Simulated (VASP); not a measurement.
Si4Ru: single point with PBE

Si4Ru:

```
Si Ru
1.0
    -3.64631    3.64631    2.92787
     3.64631   -3.64631    2.92787
     3.64631    3.64631   -2.92787
Si Ru
8 2
Direct
  0.03651 0.85643 0.18007
  0.07364 0.39357 0.68007
  0.60643 0.92636 0.31993
  0.67636 0.85643 0.81993
  0.14357 0.32364 0.18007
  0.71349 0.39357 0.31993
  0.60643 0.28651 0.68007
  0.14357 0.96349 0.81993
  0.50000 0.50000 0.00000
  0.25000 0.75000 0.50000
```

The cell was generated, and may not be a known phase.

* Program: VASP 6.6.1
* Task: single point
* Functional: PBE
* Potentials or basis: VASP PAW PBE potentials, release 64 (Si, Ru_pv)
* Cutoff: 500 eV
* k mesh: 4 × 4 × 4
* Occupations: gaussian, width 0.1 eV
* Spin: collinear spin, ferromagnetic start
* Starting moments: [0.0, 0.0, 0.0, 0.0, 0.0, 0.0, 0.0, 0.0, 1.0, 1.0] μB

| Property | Result |
| --- | --- |
| Pressure | 0.1 GPa |
| Largest force | 0.232 eV/Å |
| Band gap on the k mesh | zero (filled and empty bands overlap) |
| Net moment | 0.00 μB per cell |
| Valence electrons inside the program's atomic spheres | Si 1.58; Ru 13.03 |

Forces on the atoms (eV/Å):
```
Si   0.000 -0.098  0.210
Si   0.000 -0.098 -0.210
Si   0.098  0.000  0.210
Si   0.000  0.098  0.210
Si  -0.098  0.000 -0.210
Si   0.000  0.098 -0.210
Si  -0.098  0.000  0.210
Si   0.098  0.000 -0.210
Ru   0.000  0.000  0.000
Ru   0.000  0.000  0.000
```

Stress tensor (GPa, compression positive):
```
-0.32  0.00  0.00
 0.00 -0.32  0.00
 0.00  0.00  0.91
```

Levels at points of the mesh, in eV from the Fermi level:
Spin up:
| k point | band 27 | band 28 | band 29 | band 30 | band 31 | band 32 | band 33 | band 34 |
| --- | --- | --- | --- | --- | --- | --- | --- | --- |
| (0.00, 0.00, 0.00) | -1.25 | -1.25 | -0.43 | -0.43 | -0.33 | 1.30 | 1.64 | 3.49 |
| (0.50, 0.00, 0.00) | -1.22 | -1.17 | -0.72 | -0.14 | 0.36 | 1.35 | 1.73 | 1.91 |
| (0.50, 0.50, 0.00) | -1.40 | -1.40 | -0.94 | -0.94 | 0.00 | 0.00 | 2.38 | 2.38 |
| (0.50, 0.50, 0.50) | -0.75 | -0.75 | -0.69 | -0.69 | 1.15 | 1.15 | 1.88 | 1.88 |
Spin down:
```tsv
k point	band 26	band 27	band 28	band 29	band 30	band 31	band 32	band 33	band 34	band 35
(0.00, 0.00, 0.00)	-1.83	-1.25	-1.25	-0.43	-0.43	-0.33	1.30	1.64	3.49	3.79
(0.50, 0.00, 0.00)	-1.41	-1.22	-1.17	-0.72	-0.14	0.36	1.35	1.73	1.91	2.05
(0.50, 0.50, 0.00)	-2.23	-1.40	-1.40	-0.94	-0.94	0.00	0.00	2.38	2.38	2.96
(0.50, 0.50, 0.50)	-1.63	-0.75	-0.75	-0.69	-0.69	1.15	1.15	1.88	1.88	2.65
```

Run time: 5.9 min on 1 thread of Oxide Virtual Turin-like Processor (shared host), peak memory 0.41 GiB.
